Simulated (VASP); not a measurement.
# Mg7Cr16O32 (a cell with a defect): single point with PBE+U

Mg7Cr16O32 (a cell with a defect):

```
CELL_PARAMETERS angstrom
8.51064 0.00000 0.00000
0.00000 8.51064 0.00000
0.00000 0.00000 8.51064
ATOMIC_POSITIONS crystal
Mg 0.50000 0.50000 0.00000
Mg 0.50000 0.00000 0.50000
Mg 0.00000 0.50000 0.50000
Mg 0.24496 0.24496 0.24475
Mg 0.75504 0.75504 0.24475
Mg 0.75504 0.24496 0.75525
Mg 0.24496 0.75504 0.75525
Cr 0.62468 0.62468 0.62474
Cr 0.12541 0.12541 0.62663
Cr 0.12550 0.62682 0.12555
Cr 0.62682 0.12550 0.12555
Cr 0.62468 0.37532 0.37526
Cr 0.12541 0.87459 0.37337
Cr 0.12550 0.37318 0.87445
Cr 0.62682 0.87450 0.87445
Cr 0.37532 0.37532 0.62474
Cr 0.87459 0.87459 0.62663
Cr 0.87450 0.37318 0.12555
Cr 0.37318 0.87450 0.12555
Cr 0.37532 0.62468 0.37526
Cr 0.87459 0.12541 0.37337
Cr 0.87450 0.62682 0.87445
Cr 0.37318 0.12550 0.87445
O 0.85432 0.85432 0.85518
O 0.36601 0.36601 0.86269
O 0.36557 0.86211 0.36654
O 0.86211 0.36557 0.36654
O 0.38550 0.61450 0.61525
O 0.88715 0.11285 0.61498
O 0.88714 0.61421 0.11354
O 0.38579 0.11286 0.11354
O 0.63399 0.63399 0.86269
O 0.14568 0.14568 0.85518
O 0.13789 0.63443 0.36654
O 0.63443 0.13789 0.36654
O 0.61450 0.38550 0.61525
O 0.11285 0.88715 0.61498
O 0.11286 0.38579 0.11354
O 0.61421 0.88714 0.11354
O 0.86211 0.63443 0.63346
O 0.36557 0.13789 0.63346
O 0.36601 0.63399 0.13731
O 0.85432 0.14568 0.14482
O 0.38550 0.38550 0.38475
O 0.88715 0.88715 0.38502
O 0.88714 0.38579 0.88646
O 0.38579 0.88714 0.88646
O 0.63443 0.86211 0.63346
O 0.13789 0.36557 0.63346
O 0.14568 0.85432 0.14482
O 0.63399 0.36601 0.13731
O 0.61450 0.61450 0.38475
O 0.11285 0.11285 0.38502
O 0.11286 0.61421 0.88646
O 0.61421 0.11286 0.88646
```

| Item | Value |
| --- | --- |
| Program | VASP 6.6.1 |
| Task | single point |
| Functional | PBE |
| Potentials or basis | VASP PAW PBE potentials, release 64 (Mg, Cr_pv, O) |
| Cutoff | 520 eV |
| k mesh | 1 × 1 × 1 |
| Occupations | gaussian, width 0.02 eV |
| Spin | collinear spin, antiferromagnetic start |
| Hubbard terms | Cr d U = 3.7 eV |
| Dipole correction | no |
| Charge | -2 |
| Further INCAR settings | LREAL = Auto; ALGO = Normal; EDIFF = 1e-06; NBANDS = 236; NELECT = 400.0 |

The largest force is 0.257 eV/Å, the net moment is 0.00 μB per cell and the site moments are Mg +0.00, -0.00 (each value once); Cr +2.93, +2.92, -2.93, -2.92 (each value once); O +0.01, -0.01 (each value once) μB. The valence electrons inside the program's atomic spheres are Mg 0.40, 0.39 (each value once); Cr 10.59, 10.61 (each value once); O 5.05, 5.07, 5.06 (each value once).

Forces on the atoms (eV/Å):
```
Mg   0.000  0.000  0.000
Mg   0.000  0.000  0.000
Mg   0.000  0.000  0.000
Mg  -0.002 -0.002 -0.001
Mg   0.002  0.002 -0.001
Mg   0.002 -0.002  0.001
Mg  -0.002  0.002  0.001
Cr  -0.009 -0.009 -0.010
Cr  -0.006 -0.006 -0.069
Cr  -0.006 -0.082 -0.007
Cr  -0.082 -0.006 -0.007
Cr  -0.009  0.009  0.010
Cr  -0.006  0.006  0.069
Cr  -0.006  0.082  0.007
Cr  -0.082  0.006  0.007
Cr   0.009  0.009 -0.010
Cr   0.006  0.006 -0.069
Cr   0.006  0.082 -0.007
Cr   0.082  0.006 -0.007
Cr   0.009 -0.009  0.010
Cr   0.006 -0.006  0.069
Cr   0.006 -0.082  0.007
Cr   0.082 -0.006  0.007
O    0.152  0.152  0.140
O    0.127  0.127  0.127
O    0.132  0.134  0.122
O    0.134  0.132  0.122
O   -0.118  0.118  0.108
O   -0.139  0.139  0.062
O   -0.138  0.067  0.128
O   -0.067  0.138  0.128
O   -0.127 -0.127  0.127
O   -0.152 -0.152  0.140
O   -0.134 -0.132  0.122
O   -0.132 -0.134  0.122
O    0.118 -0.118  0.108
O    0.139 -0.139  0.062
O    0.138 -0.067  0.128
O    0.067 -0.138  0.128
O    0.134 -0.132 -0.122
O    0.132 -0.134 -0.122
O    0.127 -0.127 -0.127
O    0.152 -0.152 -0.140
O   -0.118 -0.118 -0.108
O   -0.139 -0.139 -0.062
O   -0.138 -0.067 -0.128
O   -0.067 -0.138 -0.128
O   -0.132  0.134 -0.122
O   -0.134  0.132 -0.122
O   -0.152  0.152 -0.140
O   -0.127  0.127 -0.127
O    0.118  0.118 -0.108
O    0.139  0.139 -0.062
O    0.138  0.067 -0.128
O    0.067  0.138 -0.128
```

Levels at points of the mesh, in eV from the Fermi level:
Spin up:
| k point | band 197 | band 198 | band 199 | band 200 | band 201 | band 202 | band 203 | band 204 |
| --- | --- | --- | --- | --- | --- | --- | --- | --- |
| (0.00, 0.00, 0.00) | -0.51 | -0.44 | -0.22 | -0.10 | 2.55 | 2.67 | 2.68 | 2.79 |
Spin down:
```tsv
k point	band 197	band 198	band 199	band 200	band 201	band 202	band 203	band 204
(0.00, 0.00, 0.00)	-0.51	-0.44	-0.22	-0.10	2.55	2.67	2.68	2.79
```

Eigenvalues of the final occupation matrices:
| site | spin | trace | eigenvalues |
| --- | --- | --- | --- |
| site 8 d | 1 | 3.44 | 0.29 0.30 0.95 0.95 0.95 |
| site 8 d | 2 | 0.56 | 0.05 0.05 0.05 0.21 0.21 |
| site 9 d | 1 | 3.44 | 0.27 0.32 0.95 0.95 0.95 |
| site 9 d | 2 | 0.57 | 0.04 0.05 0.05 0.20 0.22 |
| site 10 d | 1 | 3.45 | 0.28 0.32 0.95 0.95 0.95 |
| site 10 d | 2 | 0.57 | 0.04 0.05 0.06 0.19 0.23 |
| site 11 d | 1 | 3.45 | 0.28 0.32 0.95 0.95 0.95 |
| site 11 d | 2 | 0.57 | 0.04 0.05 0.06 0.19 0.23 |
| site 12 d | 1 | 0.56 | 0.05 0.05 0.05 0.21 0.21 |
| site 12 d | 2 | 3.44 | 0.29 0.30 0.95 0.95 0.95 |
| site 13 d | 1 | 0.57 | 0.04 0.05 0.05 0.20 0.22 |
| site 13 d | 2 | 3.44 | 0.27 0.32 0.95 0.95 0.95 |

Run time: 12 min on 1 thread of Intel(R) Xeon(R) Platinum 8375C CPU @ 2.90GHz (Ice Lake) (shared host), peak memory 0.79 GiB.

Caveat: the k points lie up to 0.74 Å⁻¹ apart; the cell carries a net charge on a neutralising background, which shifts energy and pressure; the cell is charged against a uniform background, so pressure and absolute levels hang on convention. The state reached can hang on the start; a lower one may exist.
